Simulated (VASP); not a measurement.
# BaTiO3 (R3m) in VASP: a series of runs, part 2 of 2

VASP 6.6.1. Earlier steps stand in the parts before.

**3. Single point, PBE**

This run uses another cell than the first one, of 13.38 Å³/atom.

Contents of INCAR:

```
ALGO = Normal
EDIFF = 1E-6
ENCUT = 1340
GGA = PE
GGA_COMPAT = False
ISIF = 2
ISMEAR = 0
LASPH = True
LCHARG = True
LELF = True
LREAL = False
LVHAR = True
LWAVE = False
NBANDS = 28
NELM = 120
PREC = Accurate
SIGMA = 0.01
```

Contents of KPOINTS:

```
k-points
0
Gamma
  6 6 6
```

Contents of POSCAR:

```
BaTiO3
1.0
    2.8631887869      1.6530628169      2.3565004758
   -2.8631887869      1.6530628169      2.3565004758
    0.0000000000     -3.3061256338      2.3565004757
Ba Ti O
1 1 3
Direct
   -0.0054008912     -0.0054008912     -0.0054008912
    0.4803547845      0.4803547845      0.4803547845
    0.5112004268      0.5112004268      0.0218452530
    0.0218452530      0.5112004268      0.5112004268
    0.5112004268      0.0218452530      0.5112004268
```

Potentials or basis: VASP PAW PBE potentials, release 64 (Ba_sv, Ti_sv, O_h).

Launch:

```sh
cat potpaw_PBE.64/Ba_sv/POTCAR potpaw_PBE.64/Ti_sv/POTCAR potpaw_PBE.64/O_h/POTCAR > POTCAR
mpirun -np 1 vasp_std > vasp.out
```

OUTCAR:

```text
EDIFF = 1E-6
   ENCUT = 1340
   GGA = PE
   ISIF = 2
   ISMEAR = 0
   LASPH = True
   LREAL = False
   NELM = 120
   PREC = Accurate

 ion  position               nearest neighbor table
   1  0.995  0.995  0.995-   4 2.78   5 2.78   3 2.78   3 2.87   3 2.87   5 2.87   4 2.87   4 2.87
                             5 2.87   4 2.98   5 2.98   3 2.98   2 3.43   2 3.48   2 3.48   2 3.48
   2  0.480  0.480  0.480-   4 1.87   5 1.87   3 1.87   3 2.21   4 2.21   5 2.21   1 3.43   1 3.48
                             1 3.48   1 3.48   1 3.54   1 3.54   1 3.54   1 3.64
   3  0.511  0.511  0.022-   2 1.87   2 2.21   1 2.78   1 2.87   1 2.87   1 2.98
   4  0.022  0.511  0.511-   2 1.87   2 2.21   1 2.78   1 2.87   1 2.87   1 2.98
   5  0.511  0.022  0.511-   2 1.87   2 2.21   1 2.78   1 2.87   1 2.87   1 2.98

  LATTYP: Found a trigonal (rhomboedric) cell.
 ALAT       =     4.0599952215
 COS(alpha) =     0.0053302280

  Lattice vectors:

 A1 = (   2.8631887869,   1.6530628169,   2.3565004758)
 A2 = (  -2.8631887869,   1.6530628169,   2.3565004758)
 A3 = (   0.0000000000,  -3.3061256338,   2.3565004757)

Analysis of symmetry for initial positions (statically):
=====================================================================
 Subroutine PRICEL returns:
 Original cell was already a primitive cell.

 Routine SETGRP: Setting up the symmetry group for a
 trigonal (rhombohedral) supercell.

 Subroutine GETGRP returns: Found  6 space group operations
 (whereof  6 operations were pure point group operations)
 out of a pool of 12 trial point group operations.

The static configuration has the point symmetry C_3v.

Analysis of symmetry for dynamics (positions and initial velocities):
=====================================================================
 Subroutine PRICEL returns:
 Original cell was already a primitive cell.

 Routine SETGRP: Setting up the symmetry group for a
 trigonal (rhombohedral) supercell.

 Subroutine GETGRP returns: Found  6 space group operations
[... 130 lines left out ...]
  volume/ion in A,a.u.               =      13.38        90.32
  Fermi-wavevector in a.u.,A,eV,Ry     =   1.379036  2.605999 25.874730  1.901739
  Thomas-Fermi vector in A             =   2.504042
   LORBIT       =      0    0 simple, 1 ext, 2 COOP (PROOUT), +10 PAW based schemes
   GGA     = PE    functional components
   LHFCALC =     F    Hartree Fock is set to
   AEXX    =    0.0000 exact exchange contribution
   IVDW    =     0    specifies the selected vdW correction
   LEPSILON=     F    determine dielectric tensor
   LRPA    =     F    only Hartree local field effects (RPA)
 non-spin polarized calculation
 Gauss-broadening in eV      SIGMA  =   0.01
  energy-cutoff  :     1340.00
  volume of cell :       66.92
 maximum number of plane-waves:      7484
   NGX = 25   NGY = 25   NGZ = 25

 number of electron      39.9999997 magnetization

 Free energy of the ion-electron system (eV)
  ---------------------------------------------------
  ext. energy  EPLUGINS =         0.00000000
  ---------------------------------------------------
  free energy    TOTEN  =       -40.08576578 eV

  energy without entropy =      -40.08576578  energy(sigma->0) =      -40.08576578

 E-fermi :   3.8376     XC(G=0): -11.0104

 val. band max:        3.7681313003   @ k =   0.5000   0.5000   0.5000
 cond. band min:       6.3578894296   @ k =   0.0000   0.0000   0.0000
 fundamental gap:      2.5897581293
 Fermi energy:         3.8375709738

 k-point     1 :       0.0000    0.0000    0.0000
  band No.  band energies     occupation
      1     -52.5193      2.00000
      2     -28.7750      2.00000
      3     -28.7722      2.00000
      4     -28.7722      2.00000
      5     -21.1246      2.00000
      6     -12.9328      2.00000
[... 733 lines left out ...]
     27      11.7449      0.00000
     28      12.2019      0.00000

 [... further k-points ...]

------------------------ aborting loop because EDIFF is reached ----------------------------------------

  FORCE on cell =-STRESS in cart. coord.  units (eV):
  Direction    XX          YY          ZZ          XY          YZ          ZX
  --------------------------------------------------------------------------------------
  -------------------------------------------------------------------------------------
  Total        0.5608142      0.5608142      0.5651412      0.0000000      0.0000000      0.0000000
  in kB       13.4267676     13.4267676     13.5303633      0.0000000      0.0000000      0.0000000
  external PRESSURE =      13.4612995 kB  Pullay stress =       0.0000000 kB

 VOLUME and BASIS-vectors are now :
 -----------------------------------------------------------------------------
  energy-cutoff  :     1340.00
  volume of cell :       66.92
      direct lattice vectors                 reciprocal lattice vectors
     2.863188787  1.653062817  2.356500476     0.174630469  0.100822948  0.141452691
    -2.863188787  1.653062817  2.356500476    -0.174630469  0.100822948  0.141452691
     0.000000000 -3.306125634  2.356500476     0.000000000 -0.201645896  0.141452691

 POSITION                                       TOTAL-FORCE (eV/Angst)
 -----------------------------------------------------------------------------------
      0.00000      0.00000      7.03132        -0.000000     -0.000000      0.046455
      0.00000      0.00000      3.39587        -0.000000      0.000000      0.050206
      0.00000      1.61787      2.46077        -0.000000      0.016331     -0.032220
     -1.40112     -0.80893      2.46077        -0.014143     -0.008165     -0.032220
      1.40112     -0.80893      2.46077         0.014143     -0.008165     -0.032220
 -----------------------------------------------------------------------------------
    total drift:                                0.000000      0.000000      0.000812

  FREE ENERGIE OF THE ION-ELECTRON SYSTEM (eV)
  ---------------------------------------------------
  free  energy   TOTEN  =       -40.0857657781 eV

  energy  without entropy=      -40.0857657781  energy(sigma->0) =      -40.08576578
```

It took 3.1 min on 1 thread of Intel Xeon Platinum 8259CL at 2.50GHz (Skylake/Cascade Lake), shared host; peak memory 0.49 GiB.

Results:

```
Free energy            : -40.0858 eV
Pressure               : 1.3 GPa
Largest force          : 0.050 eV/Å
Band gap on the k mesh : 2.59 eV (least direct gap 3.13 eV)
```

Forces in eV/Å, atoms in the order of the input:
```
Ba   0.000  0.000  0.046
Ti   0.000  0.000  0.050
O    0.000  0.016 -0.032
O   -0.014 -0.008 -0.032
O    0.014 -0.008 -0.032
```

Levels at points of the mesh, in eV from the valence-band top:
```tsv
k point	band 18	band 19	band 20	band 21	band 22	band 23
(0.00, 0.00, 0.00)	-0.69	-0.54	-0.54	2.59	2.59	2.77
(0.50, 0.00, 0.00)	-1.52	-1.05	-0.88	2.74	3.73	3.88
(0.50, 0.50, 0.00)	-0.92	-0.84	-0.09	3.82	3.83	4.13
(0.50, 0.50, 0.50)	-0.03	-0.03	0.00	4.16	4.38	4.38
```

Caveat: spin-orbit coupling is left out, which moves the levels of the heavy elements. PBE gaps usually lie below the measured ones, often by a third to a half.
